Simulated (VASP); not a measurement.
# GaP in VASP: further runs, part 2 of 2

VASP 6.6.1.

## (5) Single point, r2SCAN (shear xy strain +5.0%)

Input file POSCAR:

```
GaP
1.0
    0.0682715257      2.7254102088      2.7254102088
    2.7254102088      0.0682715257      2.7254102088
    2.7936817345      2.7936817345      0.0000000000
Ga P
1 1
Direct
    0.0033231162      0.0033231162     -0.0033231162
    0.2466768838      0.2466768838      0.2533231162
```

Input file INCAR.step1:

```
PREC = Accurate
ENCUT = 520
ISMEAR = 0
SIGMA = 0.01
LREAL = False
LASPH = True
NELM = 100
NBANDS = 16
GGA = PE
ALGO = Normal
EDIFF = 1E-4
LWAVE = True
LCHARG = False
```

Input file INCAR.step2:

```
PREC = Accurate
ENCUT = 520
EDIFF = 1E-7
ISMEAR = 0
SIGMA = 0.01
LREAL = False
LASPH = True
NELM = 100
ALGO = Normal
ISIF = 2
LWAVE = False
LCHARG = False
METAGGA = R2SCAN
LMIXTAU = True
NBANDS = 16
ISTART = 1
```

Input file KPOINTS:

```
Automatic mesh
0
Gamma
  8 8 8
```

Potentials or basis: VASP PAW PBE potentials, release 64 (Ga_d, P).

On the command line:

```sh
$ cat potpaw_PBE.64/Ga_d/POTCAR potpaw_PBE.64/P/POTCAR > POTCAR
$ cp INCAR.step1 INCAR
$ mpirun -np 1 vasp_std > vasp.out
$ cp INCAR.step2 INCAR
$ mpirun -np 1 vasp_std > vasp.out
```

OUTCAR:

```text
PREC = Accurate
   ENCUT = 520
   EDIFF = 1E-7
   ISMEAR = 0
   LREAL = False
   LASPH = True
   NELM = 100
   ISIF = 2
   METAGGA = R2SCAN
   ISTART = 1

 ion  position               nearest neighbor table
   1  0.003  0.003  0.997-   2 2.34   2 2.34   2 2.38   2 2.38
   2  0.247  0.247  0.253-   1 2.34   1 2.34   1 2.38   1 2.38

  LATTYP: Found a body centered orthorhombic cell.
 ALAT       =     3.7577615627
 B/A-ratio  =     1.0513872506
 C/A-ratio  =     1.4505498357

  Lattice vectors:

 A1 = (   2.7254102088,   0.0682715257,  -2.7254102088)
 A2 = (  -2.7254102088,  -0.0682715257,  -2.7254102088)
 A3 = (   0.0682715257,   2.7254102088,   2.7254102088)

Analysis of symmetry for initial positions (statically):
=====================================================================
 Subroutine PRICEL returns:
 Original cell was already a primitive cell.

 Routine SETGRP: Setting up the symmetry group for a
 body centered orthorhombic supercell.

 Subroutine GETGRP returns: Found  4 space group operations
 (whereof  4 operations were pure point group operations)
 out of a pool of  8 trial point group operations.

The static configuration has the point symmetry C_2v.

Analysis of symmetry for dynamics (positions and initial velocities):
=====================================================================
 Subroutine PRICEL returns:
 Original cell was already a primitive cell.

 Routine SETGRP: Setting up the symmetry group for a
 body centered orthorhombic supercell.

 Subroutine GETGRP returns: Found  4 space group operations
 (whereof  4 operations were pure point group operations)
 out of a pool of  8 trial point group operations.

The dynamic configuration has the point symmetry C_2v.

 Subroutine INISYM returns: Found  4 space group operations
 (whereof  4 operations are pure point group operations),
 and found     1 'primitive' translations

----------------------------------------------------------------------------------------

                                     Primitive cell

  volume of cell :      40.4625

  direct lattice vectors                    reciprocal lattice vectors
     0.068271526  2.725410209  2.725410209    -0.188172339  0.188172339  0.183458622
     2.725410209  0.068271526  2.725410209     0.188172339 -0.188172339  0.183458622
     2.793681734  2.793681734  0.000000000     0.178975291  0.178975291 -0.183458622

  length of vectors
     3.854916681  3.854916681  3.950862598     0.323225500  0.323225500  0.312604183

  position of ions in fractional coordinates (direct lattice)
     0.003323116  0.003323116  0.996676884
     0.246676884  0.246676884  0.253323116

  ion indices of the primitive-cell ions
   primitive index   ion index
                 1           1
                 2           2

----------------------------------------------------------------------------------------

 KPOINTS: Automatic mesh

Automatic generation of k-mesh.
 Grid dimensions read from file:
 generate k-points for:    8    8    8

 Generating k-lattice:

  Cartesian coordinates                     Fractional coordinates (reciprocal lattice)
    -0.023521542  0.023521542  0.022932328     0.125000000  0.000000000  0.000000000
     0.023521542 -0.023521542  0.022932328     0.000000000  0.125000000  0.000000000
     0.022371911  0.022371911 -0.022932328     0.000000000  0.000000000  0.125000000

  Length of vectors
     0.040403187  0.040403187  0.039075523

  Shift w.r.t. Gamma in fractional coordinates (k-lattice)
     0.000000000  0.000000000  0.000000000

 Subroutine IBZKPT returns following result:
 ===========================================

 Found     95 irreducible k-points:

 Following reciprocal coordinates:
            Coordinates               Weight
  0.000000  0.000000  0.000000      1.000000
  0.125000  0.000000  0.000000      4.000000
  0.250000  0.000000  0.000000      4.000000
  0.375000  0.000000  0.000000      4.000000
  0.500000  0.000000  0.000000      2.000000
  0.125000  0.125000  0.000000      2.000000
[... 16 lines left out ...]
  0.125000 -0.000000  0.125000      4.000000
  0.250000  0.000000  0.125000      8.000000
 [... further k-points ...]
   k-points           NKPTS =     95   k-points in BZ     NKDIM =     95   number of bands    NBANDS=     16
   number of dos      NEDOS =    301   number of ions     NIONS =      2
   total plane-waves  NPLWV =  27000
   dimension x,y,z NGX =    30 NGY =   30 NGZ =   30
   dimension x,y,z NGXF=    60 NGYF=   60 NGZF=   60
   ions per type =               1   1
   NGX,Y,Z   is equivalent  to a cutoff of  12.94, 12.94, 12.62 a.u.
   NGXF,Y,Z  is equivalent  to a cutoff of  25.88, 25.88, 25.25 a.u.
 SYSTEM =  unknown system
   PREC   = accura    normal or accurate (medium, high low for compatibility)
   ISTART =      1    job   : 0-new  1-cont  2-samecut
   ICHARG =      0    charge: 1-file 2-atom 10-const
   ISPIN  =      1    spin polarized calculation?
   LNONCOLLINEAR =      F non collinear calculations
   LSORBIT =      F    spin-orbit coupling
   LASPH  =      T    aspherical Exc in radial PAW
   ENCUT  =  520.0 eV  38.22 Ry    6.18 a.u.   7.17  7.17  7.35*2*pi/ulx,y,z
   NELM   =    100;   NELMIN=  2; NELMDL=  0     # of ELM steps
   EDIFF  = 0.1E-06   stopping-criterion for ELM
   LREAL  =      F    real-space projection
   EDIFFG = 0.1E-05   stopping-criterion for IOM
   NSW    =      0    number of steps for IOM
   IBRION =     -1    ionic relax: 0-MD 1-quasi-New 2-CG
   NFREE  =      0    steps in history (QN), initial steepest desc. (CG)
   ISIF   =      2    stress and relaxation
   ISYM   =      2    0-nonsym 1-usesym 2-fastsym
   POTIM  = 0.5000    time-step for ionic-motion
   TEBEG  =    0.0;   TEEND  =   0.0 temperature during run
   PSTRESS=    0.0 pullay stress
   NELECT =      18.0000    total number of electrons
   NUPDOWN=      -1.0000    fix difference up-down
   EMIN   =  10.00;   EMAX   =-10.00  energy-range for DOS
   EFERMI =   0.00;   METHOD = LEGACY
   ISMEAR =     0;   SIGMA  =   0.01  broadening in eV -4-tet -1-fermi 0-gaus
   EFERMI_NEDOS =   21; number of points for ismear=-14 and -15
   IALGO  =     38    algorithm
   IMIX   =      4    mixing-type and parameters
     AMIX     =   0.40;   BMIX     =  1.00
     AMIX_MAG =   1.60;   BMIX_MAG =  1.00
  volume/ion in A,a.u.               =      20.23       136.53
  Fermi-wavevector in a.u.,A,eV,Ry     =   1.249726  2.361639 21.249770  1.561814
  Thomas-Fermi vector in A             =   2.383753
   LORBIT       =      0    0 simple, 1 ext, 2 COOP (PROOUT), +10 PAW based schemes
   METAGGA = R2SCAN    functional components
   LHFCALC =     F    Hartree Fock is set to
   AEXX    =    0.0000 exact exchange contribution
   IVDW    =     0    specifies the selected vdW correction
   LEPSILON=     F    determine dielectric tensor
   LRPA    =     F    only Hartree local field effects (RPA)
 non-spin polarized calculation
 Gauss-broadening in eV      SIGMA  =   0.01
  energy-cutoff  :      520.00
  volume of cell :       40.46
 maximum number of plane-waves:      1103
 NGX is ok and might be reduce to    30
   NGX = 15   NGY = 15   NGZ = 15

 number of electron      18.0000001 magnetization

 Free energy of the ion-electron system (eV)
  ---------------------------------------------------
  ext. energy  EPLUGINS =         0.00000000
  ---------------------------------------------------
  free energy    TOTEN  =       -21.43966528 eV

  energy without entropy =      -21.43966528  energy(sigma->0) =      -21.43966528

 E-fermi :   4.7610     XC(G=0): -10.5523

 val. band max:        4.6792411347   @ k =   0.0000   0.0000   0.0000
 cond. band min:       6.0411613481   @ k =   0.5000   0.5000   0.0000
 fundamental gap:      1.3619202133
 Fermi energy:         4.7610180043

 k-point     1 :       0.0000    0.0000    0.0000
  band No.  band energies     occupation
      1     -10.5258      2.00000
      2     -10.5244      2.00000
      3     -10.5211      2.00000
      4     -10.4112      2.00000
      5     -10.4101      2.00000
      6      -8.5561      2.00000
[... 8 lines left out ...]
     15      14.7367      0.00000
     16      14.7726      0.00000
[... 419 lines left out ...]
 k-point    24 :       0.2500    0.0000    0.1250
  band No.  band energies     occupation
      1     -10.5814      2.00000
      2     -10.5027      2.00000
      3     -10.5012      2.00000
      4     -10.4186      2.00000
      5     -10.4036      2.00000
      6      -7.7702      2.00000
[... 8 lines left out ...]
     15      15.0176      0.00000
     16      16.2039      0.00000

 [... further k-points ...]
[... 5 lines left out ...]
  --------------------------------------------------------------------------------------
  -------------------------------------------------------------------------------------
  Total        0.0374974      0.0374974     -0.0069085     -0.9298905      0.0000000      0.0000000
  in kB        1.4847675      1.4847675     -0.2735512    -36.8204727      0.0000000      0.0000000
  external PRESSURE =       0.8986612 kB  Pullay stress =       0.0000000 kB

 VOLUME and BASIS-vectors are now :
 -----------------------------------------------------------------------------
  energy-cutoff  :      520.00
  volume of cell :       40.46
      direct lattice vectors                 reciprocal lattice vectors
     0.068271526  2.725410209  2.725410209    -0.188172339  0.188172339  0.183458622
     2.725410209  0.068271526  2.725410209     0.188172339 -0.188172339  0.183458622
     2.793681734  2.793681734  0.000000000     0.178975291  0.178975291 -0.183458622

 POSITION                                       TOTAL-FORCE (eV/Angst)
 -----------------------------------------------------------------------------------
      2.79368      2.79368      0.01811         0.000000      0.000000      0.000183
      1.39684      1.39684      1.34459         0.000000      0.000000     -0.000183
 -----------------------------------------------------------------------------------
    total drift:                               -0.000014     -0.000014      0.002824

  FREE ENERGIE OF THE ION-ELECTRON SYSTEM (eV)
  ---------------------------------------------------
  free  energy   TOTEN  =       -21.4396652835 eV

  energy  without entropy=      -21.4396652835  energy(sigma->0) =      -21.43966528
```

OSZICAR.step1:

```text
N       E                     dE             d eps       ncg     rms          rms(c)
DAV:   1     0.795657516228E+02    0.79566E+02   -0.88732E+03  3192   0.159E+03
DAV:   2    -0.324209312175E+01   -0.82808E+02   -0.79007E+02  3512   0.308E+02
DAV:   3    -0.926939268141E+01   -0.60273E+01   -0.60070E+01  3744   0.646E+01
DAV:   4    -0.936599295650E+01   -0.96600E-01   -0.96571E-01  3832   0.886E+00
DAV:   5    -0.936794831682E+01   -0.19554E-02   -0.19553E-02  3824   0.111E+00    0.426E+00
DAV:   6    -0.912148253108E+01    0.24647E+00   -0.38067E-01  4744   0.105E+01    0.281E+00
DAV:   7    -0.909361420596E+01    0.27868E-01   -0.97494E-02  4056   0.210E+00    0.112E+00
DAV:   8    -0.909392913173E+01   -0.31493E-03   -0.13803E-02  3528   0.139E+00    0.203E-01
DAV:   9    -0.909432763400E+01   -0.39850E-03   -0.13357E-03  3904   0.495E-01    0.808E-02
DAV:  10    -0.909439413718E+01   -0.66503E-04   -0.90730E-05  3192   0.117E-01
   1 F= -.90943941E+01 E0= -.90943941E+01  d E =-.191757E-72
```

Wall time 2 min (1 thread of Intel Xeon 6975P-C (Granite Rapids), shared host); peak memory 0.2 GiB.

What came out:

```yaml
Free_energy: -21.4397 eV
Pressure: 0.1 GPa
Band_gap_on_the_k_mesh: 1.36 eV, indirect (least direct gap 2.01 eV)
```

Stress tensor (GPa, compression positive):
```
 0.15 -3.68  0.00
-3.68  0.15  0.00
 0.00  0.00 -0.03
```

Levels at points of the mesh, in eV from the valence-band top:
```csv
k point,band 6,band 7,band 8,band 9,band 10,band 11,band 12,band 13
"(0.00, 0.00, 0.00)",-13.24,-0.40,-0.24,0.00,2.01,3.69,4.11,4.29
"(0.50, 0.00, 0.00)",-10.95,-7.01,-1.57,-1.43,1.56,4.64,4.81,8.48
"(0.50, 0.50, 0.00)",-10.15,-7.17,-3.31,-2.68,1.36,2.25,11.03,11.28
"(0.00, 0.00, 0.50)",-11.19,-7.11,-1.34,-1.15,2.09,4.90,5.08,8.73
"(0.50, 0.00, 0.50)",-10.13,-7.16,-3.01,-3.01,1.70,1.89,10.83,10.99
```

Caveat: the cell differs from its parent crystal (shear xy strain +5.0%); the PAW data sets were made with another functional, which shifts forces and pressure a little.

## (6) Overview

```tsv
level	cell	smearing	gap on the mesh (eV)	pressure (GPa)
PBE	a = 3.790, b = 3.790, c = 3.725 Å, angles 60.6, 60.6, 58.9°, 2 atoms	fermi-dirac 0.02 eV	1.35	9.3
r2SCAN	a = 3.790, b = 3.790, c = 3.725 Å, angles 60.6, 60.6, 58.9°, 2 atoms	gaussian 0.01 eV	1.60	6.9
PBE	a = 3.855, b = 3.855, c = 3.951 Å, angles 59.2, 59.2, 58.3°, 2 atoms	fermi-dirac 0.02 eV	1.13	2.5
r2SCAN	a = 3.855, b = 3.855, c = 3.951 Å, angles 59.2, 59.2, 58.3°, 2 atoms	gaussian 0.01 eV	1.36	0.1
```

Alike in all rows: task single point; potentials or basis VASP PAW PBE potentials, release 64 (Ga_d, P); no spin polarisation; k mesh 8 × 8 × 8; cutoff (eV) 520.

Caveats: the PAW data sets were made with another functional, which shifts forces and pressure a little (some runs).

Total energies depend on the potentials used, so only differences within one code and one set of settings carry meaning.
